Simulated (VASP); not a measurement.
# HfB2 (P6/mmm) in VASP: further runs

Runs on HfB2. Level: r2SCAN. Tasks: single point, relaxation of cell and atoms.

Everything below comes from runs of VASP 6.6.1. Logs are shortened: lines on timing, memory, paths and dates and some standing lists are left out, and cuts for length are marked.

## (1) The cell of the first run

It takes space group P6/mmm (No. 191, hexagonal). Conventional cell: a = 3.136 Å, b = 3.136 Å, c = 3.481 Å, α = 90.00°, β = 90.00°, γ = 120.00°. Within 3.3 Å of Hf (site symmetry 6/mmm) lie 12 B at 2.51 Å and 6 Hf at 3.14 Å. B (site symmetry -6m2) has 3 B at 1.81 Å within 2.4 Å.

## (2) Single point, r2SCAN

File POSCAR:

```
HfB2
1.0
    3.1359334819      0.0000000000      0.0000000000
   -1.5679667410      2.7157980599      0.0000000000
    0.0000000000      0.0000000000      3.4811284076
Hf B
1 2
Direct
    0.0000000000      0.0000000000      0.0000000000
    0.3333333333      0.6666666667      0.5000000000
    0.6666666667      0.3333333333      0.5000000000
```

File INCAR.step1:

```
  ALGO = Normal
  EDIFF = 1E-5
  ENCUT = 550
  GGA = PE
  GGA_COMPAT = False
  ISMEAR = 0
  LASPH = True
  LCHARG = False
  LREAL = False
  LWAVE = True
  NBANDS = 15
  NELM = 120
  PREC = Accurate
  SIGMA = 0.1
```

File INCAR.step2:

```
  ALGO = Normal
  EDIFF = 1E-6
  ENCUT = 550
  GGA_COMPAT = False
  ISIF = 2
  ISMEAR = 0
  ISTART = 1
  LASPH = True
  LCHARG = False
  LMIXTAU = True
  LREAL = False
  LWAVE = False
  METAGGA = R2SCAN
  NBANDS = 15
  NELM = 120
  PREC = Accurate
  SIGMA = 0.1
```

File KPOINTS:

```
k-points
0
Gamma
  15 15 12
```

Potentials or basis: VASP PAW PBE potentials, release 64 (Hf_pv, B).

The run is started by

```
> cat potpaw_PBE.64/Hf_pv/POTCAR potpaw_PBE.64/B/POTCAR > POTCAR
> cp INCAR.step1 INCAR
> mpirun -np 1 vasp_std > vasp.out
> cp INCAR.step2 INCAR
> mpirun -np 1 vasp_std > vasp.out
```

OUTCAR:

```text
EDIFF = 1E-6
   ENCUT = 550
   ISIF = 2
   ISMEAR = 0
   ISTART = 1
   LASPH = True
   LREAL = False
   METAGGA = R2SCAN
   NELM = 120
   PREC = Accurate

 ion  position               nearest neighbor table
   1  0.000  0.000  0.000-   2 2.51   3 2.51   2 2.51   3 2.51   3 2.51   3 2.51   2 2.51   2 2.51
                             3 2.51   3 2.51   2 2.51   2 2.51
   2  0.333  0.667  0.500-   3 1.81   3 1.81   3 1.81   1 2.51   1 2.51   1 2.51   1 2.51   1 2.51
                             1 2.51
   3  0.667  0.333  0.500-   2 1.81   2 1.81   2 1.81   1 2.51   1 2.51   1 2.51   1 2.51   1 2.51
                             1 2.51

  LATTYP: Found a hexagonal cell.
 ALAT       =     3.1359334819
 C/A-ratio  =     1.1100772474

  Lattice vectors:

 A1 = (   3.1359334819,   0.0000000000,   0.0000000000)
 A2 = (  -1.5679667410,   2.7157980599,   0.0000000000)
 A3 = (   0.0000000000,   0.0000000000,   3.4811284076)

Analysis of symmetry for initial positions (statically):
=====================================================================
 Subroutine PRICEL returns:
 Original cell was already a primitive cell.

 Routine SETGRP: Setting up the symmetry group for a
 hexagonal supercell.

 Subroutine GETGRP returns: Found 24 space group operations
 (whereof 24 operations were pure point group operations)
 out of a pool of 24 trial point group operations.

The static configuration has the point symmetry D_6h.

Analysis of symmetry for dynamics (positions and initial velocities):
=====================================================================
 Subroutine PRICEL returns:
 Original cell was already a primitive cell.

 Routine SETGRP: Setting up the symmetry group for a
 hexagonal supercell.

 Subroutine GETGRP returns: Found 24 space group operations
 (whereof 24 operations were pure point group operations)
 out of a pool of 24 trial point group operations.

The dynamic configuration has the point symmetry D_6h.

 Subroutine INISYM returns: Found 24 space group operations
 (whereof 24 operations are pure point group operations),
 and found     1 'primitive' translations

----------------------------------------------------------------------------------------

                                     Primitive cell

  volume of cell :      29.6472

  direct lattice vectors                    reciprocal lattice vectors
     3.135933482  0.000000000  0.000000000     0.318884315  0.184107945  0.000000000
    -1.567966741  2.715798060  0.000000000     0.000000000  0.368215890  0.000000000
     0.000000000  0.000000000  3.481128408     0.000000000  0.000000000  0.287263175

  length of vectors
     3.135933482  3.135933482  3.481128408     0.368215890  0.368215890  0.287263175

  position of ions in fractional coordinates (direct lattice)
     0.000000000  0.000000000  0.000000000
     0.333333333  0.666666667  0.500000000
     0.666666667  0.333333333  0.500000000

  ion indices of the primitive-cell ions
   primitive index   ion index
                 1           1
                 2           2
                 3           3

----------------------------------------------------------------------------------------

 KPOINTS: k-points

Automatic generation of k-mesh.
 Grid dimensions read from file:
 generate k-points for:   15   15   12

 Generating k-lattice:

  Cartesian coordinates                     Fractional coordinates (reciprocal lattice)
     0.021258954  0.012273863  0.000000000     0.066666667  0.000000000  0.000000000
     0.000000000  0.024547726  0.000000000     0.000000000  0.066666667  0.000000000
     0.000000000  0.000000000  0.023938598     0.000000000  0.000000000  0.083333333

  Length of vectors
     0.024547726  0.024547726  0.023938598

  Shift w.r.t. Gamma in fractional coordinates (k-lattice)
     0.000000000  0.000000000  0.000000000

 Subroutine IBZKPT returns following result:
 ===========================================

 Found    189 irreducible k-points:

 Following reciprocal coordinates:
            Coordinates               Weight
  0.000000  0.000000  0.000000      1.000000
  0.066667  0.000000  0.000000      6.000000
  0.133333 -0.000000  0.000000      6.000000
  0.200000 -0.000000  0.000000      6.000000
  0.266667 -0.000000  0.000000      6.000000
  0.333333  0.000000  0.000000      6.000000
[... 16 lines left out ...]
  0.333333  0.200000  0.000000     12.000000
  0.400000  0.200000  0.000000      6.000000
 [... further k-points ...]
   k-points           NKPTS =    189   k-points in BZ     NKDIM =    189   number of bands    NBANDS=     15
   number of dos      NEDOS =    301   number of ions     NIONS =      3
   total plane-waves  NPLWV =  16128
   dimension x,y,z NGX =    24 NGY =   24 NGZ =   28
   dimension x,y,z NGXF=    48 NGYF=   48 NGZF=   56
   ions per type =               1   2
   NGX,Y,Z   is equivalent  to a cutoff of  12.72, 12.72, 13.37 a.u.
   NGXF,Y,Z  is equivalent  to a cutoff of  25.45, 25.45, 26.74 a.u.
 SYSTEM =  unknown system
   PREC   = accura    normal or accurate (medium, high low for compatibility)
   ISTART =      1    job   : 0-new  1-cont  2-samecut
   ICHARG =      0    charge: 1-file 2-atom 10-const
   ISPIN  =      1    spin polarized calculation?
   LNONCOLLINEAR =      F non collinear calculations
   LSORBIT =      F    spin-orbit coupling
   LASPH  =      T    aspherical Exc in radial PAW
   ENCUT  =  550.0 eV  40.42 Ry    6.36 a.u.   6.00  6.00  6.66*2*pi/ulx,y,z
   NELM   =    120;   NELMIN=  2; NELMDL=  0     # of ELM steps
   EDIFF  = 0.1E-05   stopping-criterion for ELM
   LREAL  =      F    real-space projection
   EDIFFG = 0.1E-04   stopping-criterion for IOM
   NSW    =      0    number of steps for IOM
   IBRION =     -1    ionic relax: 0-MD 1-quasi-New 2-CG
   NFREE  =      0    steps in history (QN), initial steepest desc. (CG)
   ISIF   =      2    stress and relaxation
   ISYM   =      2    0-nonsym 1-usesym 2-fastsym
   POTIM  = 0.5000    time-step for ionic-motion
   TEBEG  =    0.0;   TEEND  =   0.0 temperature during run
   PSTRESS=    0.0 pullay stress
   NELECT =      16.0000    total number of electrons
   NUPDOWN=      -1.0000    fix difference up-down
   EMIN   =  10.00;   EMAX   =-10.00  energy-range for DOS
   EFERMI =   0.00;   METHOD = LEGACY
   ISMEAR =     0;   SIGMA  =   0.10  broadening in eV -4-tet -1-fermi 0-gaus
   EFERMI_NEDOS =   21; number of points for ismear=-14 and -15
   IALGO  =     38    algorithm
   IMIX   =      4    mixing-type and parameters
     AMIX     =   0.40;   BMIX     =  1.00
     AMIX_MAG =   1.60;   BMIX_MAG =  1.00
  volume/ion in A,a.u.               =       9.88        66.69
  Fermi-wavevector in a.u.,A,eV,Ry     =   1.332867  2.518753 24.171206  1.776534
  Thomas-Fermi vector in A             =   2.461769
   LORBIT       =      0    0 simple, 1 ext, 2 COOP (PROOUT), +10 PAW based schemes
   METAGGA = R2SCAN    functional components
   LHFCALC =     F    Hartree Fock is set to
   AEXX    =    0.0000 exact exchange contribution
   IVDW    =     0    specifies the selected vdW correction
   LEPSILON=     F    determine dielectric tensor
   LRPA    =     F    only Hartree local field effects (RPA)
 non-spin polarized calculation
 Gauss-broadening in eV      SIGMA  =   0.10
  energy-cutoff  :      550.00
  volume of cell :       29.65
 maximum number of plane-waves:       892
 NGX is ok and might be reduce to    24

 number of electron      15.9999997 magnetization

 Free energy of the ion-electron system (eV)
  ---------------------------------------------------
  ext. energy  EPLUGINS =         0.00000000
  ---------------------------------------------------
  free energy    TOTEN  =       -63.09110089 eV

  energy without entropy =      -63.09013947  energy(sigma->0) =      -63.09062018

 E-fermi :   7.7757     XC(G=0): -13.5599

 val. band max:        7.7054783194   @ k =   0.0667   0.0667   0.5000
 cond. band min:       7.7901101302   @ k =   0.0667   0.0667   0.4167
 fundamental gap:      0.0846318108
 Fermi energy:         7.7756805594

 k-point     1 :       0.0000    0.0000    0.0000
  band No.  band energies     occupation
      1     -24.1406      2.00000
      2     -23.6223      2.00000
      3     -23.6223      2.00000
      4      -6.9581      2.00000
      5       4.6135      2.00000
      6       4.6412      2.00000
      7       4.6889      2.00000
      8       4.6889      2.00000
      9      11.9781      0.00000
     10      11.9781      0.00000
     11      12.6725      0.00000
     12      12.6725      0.00000
     13      12.8762      0.00000
     14      12.9245      0.00000
     15      12.9245      0.00000

 k-point     2 :       0.0667    0.0000    0.0000
  band No.  band energies     occupation
      1     -24.1346      2.00000
      2     -23.6591      2.00000
      3     -23.6303      2.00000
      4      -6.8566      2.00000
      5       4.3774      2.00000
      6       4.5598      2.00000
      7       4.6782      2.00000
      8       4.7157      2.00000
      9      11.7254      0.00000
     10      11.9056      0.00000
     11      12.0480      0.00000
     12      12.1034      0.00000
     13      13.2743      0.00000
     14      13.6469      0.00000
     15      13.8493      0.00000

 k-point     3 :       0.1333   -0.0000    0.0000
  band No.  band energies     occupation
      1     -24.1175      2.00000
      2     -23.7619      2.00000
      3     -23.6529      2.00000
      4      -6.5591      2.00000
      5       3.5910      2.00000
      6       4.3480      2.00000
      7       4.6351      2.00000
      8       4.9834      2.00000
      9      10.7090      0.00000
     10      11.6620      0.00000
     11      11.7089      0.00000
     12      12.3121      0.00000
     13      13.9238      0.00000
     14      14.5181      0.00000
     15      15.1363      0.00000

 k-point     4 :       0.2000   -0.0000    0.0000
  band No.  band energies     occupation
      1     -24.0922      2.00000
      2     -23.9098      2.00000
      3     -23.6860      2.00000
      4      -6.0842      2.00000
      5       2.5702      2.00000
      6       4.0755      2.00000
      7       4.5423      2.00000
      8       5.2811      2.00000
      9      10.0217      0.00000
     10      11.4391      0.00000
     11      11.6517      0.00000
     12      12.1211      0.00000
     13      14.1245      0.00000
     14      15.2740      0.00000
     15      15.9640      0.00000
[... 307 lines left out ...]
 k-point    22 :       0.2667    0.2000    0.0000
  band No.  band energies     occupation
      1     -24.2641      2.00000
      2     -24.0073      2.00000
      3     -23.9142      2.00000
      4      -3.7237      2.00000
      5       0.0283      2.00000
      6       1.7469      2.00000
      7       3.7910      2.00000
      8       7.4601      1.99999
      9       7.5300      1.99949
     10       9.2178      0.00000
     11      14.1683      0.00000
     12      15.0695      0.00000
     13      15.4021      0.00000
     14      16.5997      0.00000
     15      18.3289      0.00000

 k-point    23 :       0.3333    0.2000    0.0000
  band No.  band energies     occupation
      1     -24.3080      2.00000
      2     -23.9932      2.00000
      3     -23.9644      2.00000
      4      -2.8324      2.00000
      5      -0.8851      2.00000
      6       1.3658      2.00000
      7       3.8815      2.00000
      8       6.8261      2.00000
      9       7.5365      1.99928
     10      10.1035      0.00000
     11      13.3457      0.00000
     12      14.9863      0.00000
     13      16.5683      0.00000
     14      17.9635      0.00000
     15      18.2453      0.00000

 k-point    24 :       0.4000    0.2000    0.0000
  band No.  band energies     occupation
      1     -24.3228      2.00000
      2     -23.9882      2.00000
      3     -23.9829      2.00000
      4      -1.9511      2.00000
      5      -1.7862      2.00000
      6       1.2489      2.00000
      7       3.9329      2.00000
      8       6.5902      2.00000
      9       7.4912      1.99994
     10      10.8101      0.00000
     11      12.6337      0.00000
     12      14.9533      0.00000
     13      17.1916      0.00000
     14      18.1114      0.00000
     15      18.6661      0.00000

 [... further k-points ...]

------------------------ aborting loop because EDIFF is reached ----------------------------------------

  FORCE on cell =-STRESS in cart. coord.  units (eV):
  Direction    XX          YY          ZZ          XY          YZ          ZX
  --------------------------------------------------------------------------------------
  -------------------------------------------------------------------------------------
  Total       -0.1268495     -0.1268495     -0.1116743      0.0000000     -0.0000000      0.0000000
  in kB       -6.8551203     -6.8551203     -6.0350283      0.0000000     -0.0000000      0.0000000
  external PRESSURE =      -6.5817563 kB  Pullay stress =       0.0000000 kB

 VOLUME and BASIS-vectors are now :
 -----------------------------------------------------------------------------
  energy-cutoff  :      550.00
  volume of cell :       29.65
      direct lattice vectors                 reciprocal lattice vectors
     3.135933482  0.000000000  0.000000000     0.318884315  0.184107945  0.000000000
    -1.567966741  2.715798060  0.000000000     0.000000000  0.368215890  0.000000000
     0.000000000  0.000000000  3.481128408     0.000000000  0.000000000  0.287263175

 POSITION                                       TOTAL-FORCE (eV/Angst)
 -----------------------------------------------------------------------------------
      0.00000      0.00000      0.00000         0.000000      0.000000      0.000000
     -0.00000      1.81053      1.74056         0.000000     -0.000000     -0.000000
      1.56797      0.90527      1.74056        -0.000000      0.000000      0.000000
 -----------------------------------------------------------------------------------
    total drift:                               -0.000000      0.000000      0.000000

  FREE ENERGIE OF THE ION-ELECTRON SYSTEM (eV)
  ---------------------------------------------------
  free  energy   TOTEN  =       -63.0911008887 eV

  energy  without entropy=      -63.0901394656  energy(sigma->0) =      -63.09062018
```

It took 7.7 min on 1 thread of Oxide Virtual Turin-like, shared host; peak memory 0.19 GiB.

What came out:

| Quantity | Value |
| --- | --- |
| Free energy | -63.0911 eV |
| Pressure | -0.7 GPa |
| Band gap on the k mesh | zero (bands 8 and 9 overlap by 1.10 eV) |

Levels at points of the mesh, in eV from the Fermi level:
```csv
k point,band 5,band 6,band 7,band 8,band 9,band 10,band 11,band 12
"(0.00, 0.00, 0.00)",-3.16,-3.13,-3.09,-3.09,4.20,4.20,4.90,4.90
"(0.00, 0.00, 0.50)",-8.91,-1.31,-1.31,0.31,0.31,1.04,1.04,2.34
```

Caveat: the PAW data sets were made with another functional, which shifts forces and pressure a little; spin-orbit coupling is left out, which moves the levels of the heavy elements.

## (3) Relaxation of cell and atoms, r2SCAN

This run uses another cell than the first one, of 9.86 Å³/atom.

File POSCAR:

```
HfB2
1.0
    3.1326790800      0.0000000000      0.0000000000
   -1.5663395400      2.7129796700      0.0000000000
    0.0000000000      0.0000000000      3.4792139900
Hf B
1 2
Direct
    0.0000000000      0.0000000000      0.0000000000
    0.3333333300      0.6666666700      0.5000000000
    0.6666666700      0.3333333300      0.5000000000
```

File INCAR.step1:

```
ALGO = Normal
EDIFF = 1E-5
EDIFFG = -0.005
ENCUT = 550
GGA = PE
GGA_COMPAT = F
IBRION = 2
ISIF = 3
ISMEAR = 0
LASPH = T
LCHARG = F
LREAL = F
LWAVE = T
NELM = 120
NELMIN = 4
NSW = 100
PREC = Accurate
SIGMA = 0.1
```

File INCAR.step2:

```
ALGO = Normal
EDIFF = 1E-7
EDIFFG = -0.002
ENCUT = 550
GGA_COMPAT = F
IBRION = 2
ISIF = 3
ISMEAR = 0
ISTART = 1
LASPH = T
LCHARG = F
LMIXTAU = T
LREAL = F
LWAVE = F
METAGGA = R2SCAN
NELM = 120
NELMIN = 4
NSW = 100
PREC = Accurate
SIGMA = 0.1
```

KPOINTS is that of step 2.

Potentials or basis: VASP PAW PBE potentials, release 64 (Hf_pv, B).

The run is started by

```
> cat potpaw_PBE.64/Hf_pv/POTCAR potpaw_PBE.64/B/POTCAR > POTCAR
> cp INCAR.step1 INCAR
> mpirun -np 1 vasp_std > vasp.out
> cp INCAR.step2 INCAR
> mpirun -np 1 vasp_std > vasp.out
```

OUTCAR:

```text
EDIFF = 1E-7
   EDIFFG = -0.002
   ENCUT = 550
   IBRION = 2
   ISIF = 3
   ISMEAR = 0
   ISTART = 1
   LASPH = T
   LREAL = F
   METAGGA = R2SCAN
   NELM = 120
   NELMIN = 4
   NSW = 100
   PREC = Accurate

 ion  position               nearest neighbor table
   1  0.000  0.000  0.000-   2 2.51   3 2.51   2 2.51   3 2.51   3 2.51   3 2.51   2 2.51   2 2.51
                             3 2.51   3 2.51   2 2.51   2 2.51
   2  0.333  0.667  0.500-   3 1.81   3 1.81   3 1.81   1 2.51   1 2.51   1 2.51   1 2.51   1 2.51
                             1 2.51
   3  0.667  0.333  0.500-   2 1.81   2 1.81   2 1.81   1 2.51   1 2.51   1 2.51   1 2.51   1 2.51
                             1 2.51

  LATTYP: Found a hexagonal cell.
 ALAT       =     3.1326790800
 C/A-ratio  =     1.1106193457

  Lattice vectors:

[... 389 lines left out ...]
      4      -6.9535      2.00000
      5       4.6270      2.00000
      6       4.6615      2.00000
      7       4.7033      2.00000
      8       4.7033      2.00000
      9      12.0111      0.00000
     10      12.0111      0.00000
     11      12.7066      0.00000
     12      12.7066      0.00000
[... 331 lines left out ...]
 k-point    24 :       0.4000    0.2000    0.0000
  band No.  band energies     occupation
      1     -24.2973      2.00000
      2     -23.9581      2.00000
      3     -23.9543      2.00000
      4      -1.9420      2.00000
      5      -1.7692      2.00000
      6       1.2617      2.00000
      7       3.9442      2.00000
      8       6.6073      2.00000
      9       7.5098      1.99995
     10      10.8386      0.00000
     11      12.6675      0.00000
     12      14.9927      0.00000

 [... further k-points ...]

------------------------ aborting loop because EDIFF is reached ----------------------------------------

  FORCE on cell =-STRESS in cart. coord.  units (eV):
  Direction    XX          YY          ZZ          XY          YZ          ZX
  --------------------------------------------------------------------------------------
  -------------------------------------------------------------------------------------
  Total        0.0000968      0.0000968     -0.0000329      0.0000000      0.0000000      0.0000000
  in kB        0.0052434      0.0052434     -0.0017838      0.0000000      0.0000000      0.0000000
  external PRESSURE =       0.0029010 kB  Pullay stress =       0.0000000 kB
[... 18 lines left out ...]
  FREE ENERGIE OF THE ION-ELECTRON SYSTEM (eV)
  ---------------------------------------------------
  free  energy   TOTEN  =       -63.0911898722 eV

  energy  without entropy=      -63.0902303654  energy(sigma->0) =      -63.09071012

 reached required accuracy - stopping structural energy minimisation
```

It took 16 min on 1 thread of Oxide Virtual Turin-like, shared host; peak memory 0.18 GiB.

What came out:

* Free energy: -63.0912 eV
* Energy gained by relaxing: 0.0 meV/atom
* Ionic steps: 6
* Pressure after relaxing: 0.0 GPa
* Band gap on the k mesh: zero (bands 8 and 9 overlap by 1.10 eV)

Final structure:
```
Hf B
1.0
     3.13327    0.00000    0.00000
    -1.56664    2.71349    0.00000
     0.00000    0.00000    3.47820
Hf B
1 2
Direct
  0.00000 0.00000 0.00000
  0.33333 0.66667 0.50000
  0.66667 0.33333 0.50000
```

Caveat: the PAW data sets were made with another functional, which shifts forces and pressure a little; spin-orbit coupling is left out, which moves the levels of the heavy elements.

The gap in the log of VASP goes by the Fermi energy; the results here count the filled bands.